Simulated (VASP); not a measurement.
# H2CSO in VASP: further runs, part 2 of 4

VASP 6.6.1. The steps go on from the part before.

### Step 3. Single point, PBEsol

Contents of INCAR:

```
PREC = Accurate
ENCUT = 520
EDIFF = 1E-7
ISMEAR = -1
SIGMA = 0.02
LREAL = Auto
LASPH = True
NELM = 60
ALGO = Normal
ISIF = 2
LWAVE = False
LCHARG = True
GGA = PS
LELF = True
LVHAR = True
NBANDS = 63
```

Contents of KPOINTS:

```
Automatic mesh
0
Gamma
  1 1 1
```

Contents of POSCAR:

```
H2CSO
1.0
    7.9817290000      0.0000000000      0.0000000000
    0.0000000000      7.9817290000      0.0000000000
    0.0000000000      0.0000000000      7.9817290000
O C S H
5 5 5 10
Direct
    0.8436392666      0.2131242491      0.1151630179
    0.5628980889      0.0185799342      0.6078006407
    0.3369069534      0.6843254137      0.4043484814
    0.0151721513      0.2394719239      0.6361654223
    0.2447965848      1.0890622821      0.8068427279
    0.8709140588      0.3426575871      0.1717046520
    0.5697762978      0.1661920619      0.5840463889
    0.3959668388      0.7641702694      0.2936331213
    0.0810225454      0.3429081594      0.7118758354
    0.1367498195      0.9948345778      0.8017185249
    0.9093769032      0.5203258592      0.2309023521
    0.5789723004      0.3584311119      0.5598160499
    0.4766260543      0.8666793874      0.1407464473
    0.1696750165      0.4842559801      0.8125056614
    0.0109875943      0.8445413268      0.8020818547
   -0.0039339847      0.8260240356      0.4095603847
    0.0059510915      0.8642112505      0.3285879538
    0.1530244888      0.1846842958      0.2658947704
    0.1826671890      0.2883961608      0.2766317924
    0.4994657173      0.4260104546      0.1671066507
    0.5440926396      0.3814587040      0.0995273079
    0.6675370712      0.7018404158      0.5154522285
    0.7272985590      0.6720724294      0.5793857446
    0.5768549646      0.6245388687      0.8403066554
    0.5708161728      0.5461974467      0.7966193791
```

Potentials or basis: VASP PAW PBE potentials, release 64 (O, C, S, H).

Run with:

```console
$ cat potpaw_PBE.64/O/POTCAR potpaw_PBE.64/C/POTCAR potpaw_PBE.64/S/POTCAR potpaw_PBE.64/H/POTCAR > POTCAR
$ mpirun -np 1 vasp_gam > vasp.out
```

OUTCAR:

```text
PREC = Accurate
   ENCUT = 520
   EDIFF = 1E-7
   ISMEAR = -1
   LREAL = Auto
   LASPH = True
   NELM = 60
   ISIF = 2
   GGA = PS

 ion  position               nearest neighbor table
   1  0.844  0.213  0.115-   6 1.15
   2  0.563  0.019  0.608-   7 1.19
   3  0.337  0.684  0.404-   8 1.19
   4  0.015  0.239  0.636-   9 1.15
   5  0.245  0.089  0.807-  10 1.15
   6  0.871  0.343  0.172-   1 1.15  11 1.53
   7  0.570  0.166  0.584-   2 1.19  12 1.55
   8  0.396  0.764  0.294-   3 1.19  13 1.60
   9  0.081  0.343  0.712-   4 1.15  14 1.56
  10  0.137  0.995  0.802-   5 1.15  15 1.56
  11  0.909  0.520  0.231-   6 1.53
  12  0.579  0.358  0.560-   7 1.55
  13  0.477  0.867  0.141-   8 1.60
  14  0.170  0.484  0.813-   9 1.56
  15  0.011  0.845  0.802-  10 1.56
  16  0.996  0.826  0.410-  17 0.72
  17  0.006  0.864  0.329-  16 0.72
  18  0.153  0.185  0.266-  19 0.87
  19  0.183  0.288  0.277-  18 0.87
  20  0.499  0.426  0.167-  21 0.74
  21  0.544  0.381  0.100-  20 0.74
  22  0.668  0.702  0.515-  23 0.74
  23  0.727  0.672  0.579-  22 0.74
  24  0.577  0.625  0.840-  25 0.72
  25  0.571  0.546  0.797-  24 0.72

  LATTYP: Found a simple cubic cell.
 ALAT       =     7.9817290000

  Lattice vectors:

 A1 = (   7.9817290000,   0.0000000000,   0.0000000000)
 A2 = (   0.0000000000,   7.9817290000,   0.0000000000)
 A3 = (   0.0000000000,   0.0000000000,   7.9817290000)

Analysis of symmetry for initial positions (statically):
=====================================================================
 Subroutine PRICEL returns:
 Original cell was already a primitive cell.

 Routine SETGRP: Setting up the symmetry group for a
 simple cubic supercell.

 Subroutine GETGRP returns: Found  1 space group operations
 (whereof  1 operations were pure point group operations)
 out of a pool of 48 trial point group operations.

The static configuration has the point symmetry C_1 .

Analysis of symmetry for dynamics (positions and initial velocities):
=====================================================================
 Subroutine PRICEL returns:
 Original cell was already a primitive cell.

 Routine SETGRP: Setting up the symmetry group for a
 simple cubic supercell.

 Subroutine GETGRP returns: Found  1 space group operations
 (whereof  1 operations were pure point group operations)
 out of a pool of 48 trial point group operations.

The dynamic configuration has the point symmetry C_1 .

 Subroutine INISYM returns: Found  1 space group operations
 (whereof  1 operations are pure point group operations),
 and found     1 'primitive' translations

----------------------------------------------------------------------------------------

                                     Primitive cell

  volume of cell :     508.5000

  direct lattice vectors                    reciprocal lattice vectors
     7.981729000  0.000000000  0.000000000     0.125286138  0.000000000  0.000000000
     0.000000000  7.981729000  0.000000000     0.000000000  0.125286138  0.000000000
     0.000000000  0.000000000  7.981729000     0.000000000  0.000000000  0.125286138

  length of vectors
     7.981729000  7.981729000  7.981729000     0.125286138  0.125286138  0.125286138

  position of ions in fractional coordinates (direct lattice)
     0.843639267  0.213124249  0.115163018
     0.562898089  0.018579934  0.607800641
     0.336906953  0.684325414  0.404348481
     0.015172151  0.239471924  0.636165422
     0.244796585  0.089062282  0.806842728
     0.870914059  0.342657587  0.171704652
[... 17 lines left out ...]
     0.576854965  0.624538869  0.840306655
     0.570816173  0.546197447  0.796619379

  ion indices of the primitive-cell ions
   primitive index   ion index
                 1           1
                 2           2
                 3           3
                 4           4
                 5           5
                 6           6
[... 17 lines left out ...]
                24          24
                25          25

----------------------------------------------------------------------------------------

 KPOINTS: Automatic mesh

Automatic generation of k-mesh.
 Grid dimensions read from file:
 generate k-points for:    1    1    1

 Generating k-lattice:

  Cartesian coordinates                     Fractional coordinates (reciprocal lattice)
     0.125286138  0.000000000  0.000000000     1.000000000  0.000000000  0.000000000
     0.000000000  0.125286138  0.000000000     0.000000000  1.000000000  0.000000000
     0.000000000  0.000000000  0.125286138     0.000000000  0.000000000  1.000000000

  Length of vectors
     0.125286138  0.125286138  0.125286138

  Shift w.r.t. Gamma in fractional coordinates (k-lattice)
     0.000000000  0.000000000  0.000000000

 Subroutine IBZKPT returns following result:
 ===========================================

 Found      1 irreducible k-points:

 Following reciprocal coordinates:
            Coordinates               Weight
  0.000000  0.000000  0.000000      1.000000
   k-points           NKPTS =      1   k-points in BZ     NKDIM =      1   number of bands    NBANDS=     63
   number of dos      NEDOS =    301   number of ions     NIONS =     25
   total plane-waves  NPLWV = 216000
   dimension x,y,z NGX =    60 NGY =   60 NGZ =   60
   dimension x,y,z NGXF=   120 NGYF=  120 NGZF=  120
   ions per type =               5   5   5  10
   NGX,Y,Z   is equivalent  to a cutoff of  12.50, 12.50, 12.50 a.u.
   NGXF,Y,Z  is equivalent  to a cutoff of  24.99, 24.99, 24.99 a.u.
 SYSTEM =  unknown system
   PREC   = accura    normal or accurate (medium, high low for compatibility)
   ISTART =      0    job   : 0-new  1-cont  2-samecut
   ICHARG =      2    charge: 1-file 2-atom 10-const
   ISPIN  =      1    spin polarized calculation?
   LNONCOLLINEAR =      F non collinear calculations
   LSORBIT =      F    spin-orbit coupling
   LASPH  =      T    aspherical Exc in radial PAW
   ENCUT  =  520.0 eV  38.22 Ry    6.18 a.u.  14.84 14.84 14.84*2*pi/ulx,y,z
   NELM   =     60;   NELMIN=  2; NELMDL= -5     # of ELM steps
   EDIFF  = 0.1E-06   stopping-criterion for ELM
   LREAL  =      T    real-space projection
   EDIFFG = 0.1E-05   stopping-criterion for IOM
   NSW    =      0    number of steps for IOM
   IBRION =     -1    ionic relax: 0-MD 1-quasi-New 2-CG
   NFREE  =      0    steps in history (QN), initial steepest desc. (CG)
   ISIF   =      2    stress and relaxation
   ISYM   =      2    0-nonsym 1-usesym 2-fastsym
   POTIM  = 0.5000    time-step for ionic-motion
   TEBEG  =    0.0;   TEEND  =   0.0 temperature during run
   PSTRESS=    0.0 pullay stress
   NELECT =      90.0000    total number of electrons
   NUPDOWN=      -1.0000    fix difference up-down
   EMIN   =  10.00;   EMAX   =-10.00  energy-range for DOS
   EFERMI =   0.00;   METHOD = LEGACY
   ISMEAR =    -1;   SIGMA  =   0.02  broadening in eV -4-tet -1-fermi 0-gaus
   EFERMI_NEDOS =   21; number of points for ismear=-14 and -15
   IALGO  =     38    algorithm
   IMIX   =      4    mixing-type and parameters
     AMIX     =   0.40;   BMIX     =  1.00
     AMIX_MAG =   1.60;   BMIX_MAG =  1.00
  volume/ion in A,a.u.               =      20.34       137.26
  Fermi-wavevector in a.u.,A,eV,Ry     =   0.919162  1.736964 11.495000  0.844859
  Thomas-Fermi vector in A             =   2.044325
   LORBIT       =      0    0 simple, 1 ext, 2 COOP (PROOUT), +10 PAW based schemes
   GGA     = PS    functional components
   LHFCALC =     F    Hartree Fock is set to
   AEXX    =    0.0000 exact exchange contribution
   IVDW    =     0    specifies the selected vdW correction
   LEPSILON=     F    determine dielectric tensor
   LRPA    =     F    only Hartree local field effects (RPA)
 non-spin polarized calculation
  energy-cutoff  :      520.00
  volume of cell :      508.50
 maximum number of plane-waves:      6807
 NGX is ok and might be reduce to    60
   NGX = 29   NGY = 29   NGZ = 29

 number of electron      90.0000004 magnetization

 Free energy of the ion-electron system (eV)
  ---------------------------------------------------
  ext. energy  EPLUGINS =         0.00000000
  ---------------------------------------------------
  free energy    TOTEN  =      -134.68492048 eV

  energy without entropy =     -134.68492048  energy(sigma->0) =     -134.68492048

 E-fermi :  -2.7713     XC(G=0):  -6.2891

 val. band max:       -3.3071755038   @ k =   0.0000   0.0000   0.0000
 cond. band min:       1.3688179404   @ k =   0.0000   0.0000   0.0000
 fundamental gap:      4.6759934442
 Fermi energy:        -2.7713169472

 k-point     1 :       0.0000    0.0000    0.0000
  band No.  band energies     occupation
      1     -25.2880      2.00000
      2     -24.9973      2.00000
      3     -24.8969      2.00000
      4     -24.6415      2.00000
      5     -24.1688      2.00000
      6     -16.9349      2.00000
[... 49 lines left out ...]
     56       2.8818      0.00000
     57       3.3076      0.00000
 [bands above 57 left out]

------------------------ aborting loop because EDIFF is reached ----------------------------------------

  FORCE on cell =-STRESS in cart. coord.  units (eV):
  Direction    XX          YY          ZZ          XY          YZ          ZX
  --------------------------------------------------------------------------------------
  -------------------------------------------------------------------------------------
  Total        3.6255376      5.9832239      1.0092123      1.1296923      5.0388695      3.2546031
  in kB       11.4233127     18.8518903      3.1798176      3.5594247     15.8764265     10.2545754
  external PRESSURE =      11.1516735 kB  Pullay stress =       0.0000000 kB

 VOLUME and BASIS-vectors are now :
 -----------------------------------------------------------------------------
  energy-cutoff  :      520.00
  volume of cell :      508.50
      direct lattice vectors                 reciprocal lattice vectors
     7.981729000  0.000000000  0.000000000     0.125286138  0.000000000  0.000000000
     0.000000000  7.981729000  0.000000000     0.000000000  0.125286138  0.000000000
     0.000000000  0.000000000  7.981729000     0.000000000  0.000000000  0.125286138

 POSITION                                       TOTAL-FORCE (eV/Angst)
 -----------------------------------------------------------------------------------
      6.73370      1.70110      0.91920        -0.554353     -2.665477     -0.827394
      4.49290      0.14830      4.85130         0.085676      1.675438     -0.415951
      2.68910      5.46210      3.22740         0.580457      0.832204     -1.017878
      0.12110      1.91140      5.07770        -1.698626     -1.531188     -1.565321
      1.95390      0.71087      6.44000         2.490967      2.095285      0.339463
      6.95140      2.73500      1.37050         0.251291      1.184277      0.060332
[... 17 lines left out ...]
      4.60430      4.98490      6.70710         0.110657      1.515933      0.894458
      4.55610      4.35960      6.35840        -0.124273     -1.371791     -0.666116
 -----------------------------------------------------------------------------------
    total drift:                               -0.003957     -0.007931      0.005074

  FREE ENERGIE OF THE ION-ELECTRON SYSTEM (eV)
  ---------------------------------------------------
  free  energy   TOTEN  =      -134.6849204794 eV

  energy  without entropy=     -134.6849204794  energy(sigma->0) =     -134.68492048
```

Run time: 36 s. Hardware: 1 thread of Intel Xeon 6975P-C (Granite Rapids), shared host; peak memory 0.48 GiB.

What came out:

```
Free energy   : -134.6849 eV
Pressure      : 1.1 GPa
Largest force : 3.479 eV/Å
```

Forces on the atoms (eV/Å):
```
O   -0.554 -2.665 -0.827
O    0.086  1.675 -0.416
O    0.580  0.832 -1.018
O   -1.699 -1.531 -1.565
O    2.491  2.095  0.339
C    0.251  1.184  0.060
C   -0.056 -2.088  0.494
C    0.249  0.161 -0.599
C    1.157  1.896  1.186
C   -1.914 -2.903  0.098
S    0.264  1.531  0.710
S   -0.022  0.119 -0.227
S   -0.836 -0.968  1.600
S    0.033  0.053  0.127
S   -0.142  0.375 -0.133
H   -0.152 -0.614  1.438
H    0.154  0.715 -1.452
H    0.790  2.356  0.270
H   -0.649 -2.475 -0.233
H   -0.377  0.357  0.571
H    0.288 -0.373 -0.595
H   -0.433  0.325 -0.532
H    0.505 -0.203  0.475
H    0.111  1.516  0.894
H   -0.124 -1.372 -0.666
```

Levels at points of the mesh, in eV from the Fermi level:
```
           k point  band 41  band 42  band 43  band 44  band 45  band 46  band 47  band 48  band 49  band 50
(0.00, 0.00, 0.00)    -0.91    -0.86    -0.81    -0.67    -0.54     4.14     4.19     4.41     4.50     4.53
```

Caveat: the k points lie up to 0.79 Å⁻¹ apart; the PAW data sets were made with another functional, which shifts forces and pressure a little.

[end of part 2 of 4]
